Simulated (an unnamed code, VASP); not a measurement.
## WS2 in VASP and in the unnamed code

```
W S
1.0
     3.23454    0.00000    0.00000
    -1.61727    2.80120    0.00000
     0.00000    0.00000   22.29314
W S
2 4
Direct
  0.33333 0.66667 0.63458
  0.66667 0.33333 0.36542
  0.33333 0.66667 0.29895
  0.66667 0.33333 0.56805
  0.33333 0.66667 0.43195
  0.66667 0.33333 0.70105
```

Alike in both runs: task single point; functional PBEsol; k mesh 12 × 12 × 2; occupations gaussian, width 0.05 eV; no spin polarisation.

```csv
,VASP,unnamed code
version,VASP 6.6.1,unnamed code
potentials or method,"VASP PAW PBE potentials, release 64 (W_sv, S)","scalar-relativistic, plane waves, PAW"
plane-wave cutoff (eV),520,420
valence electrons in the cell,52,52
```

```tsv
	VASP	unnamed code	unnamed code less VASP
gap on the k mesh at the Fermi level (eV)	0.48	0.46	-0.020
least direct gap on the mesh (eV)	1.41	1.41	-0.004
rms of the force components (eV/Å)	0.539	0.529	-0.0100
```

VASP's potentials were made for PBE, not for PBEsol. Atom by atom the forces differ by 0.010 eV/Å (rms over components). The functional is the same, so the differences come from potentials, cutoffs and numerics.

Spin-orbit coupling is off throughout.

How long it took:

|  | VASP | unnamed code |
| --- | --- | --- |
| wall time | not given | 10 s |
| run on | 1 core | 1 thread |
| processor | AMD EPYC 9R45 (Zen 5) | Intel Xeon Platinum 8488C (Sapphire Rapids) |
| launch command | `mpirun -np 1 vasp_std > vasp.out` | `dft run input.yaml --threads 1 --pin off --max-ram 2560MiB --backend cpu --events-out ev --progress --plain --runs-dir out` |

Each time is that of a single run on a host shared with other jobs, which can slow it. A run may also have computed things that aren't shown. The unnamed code was a development build.
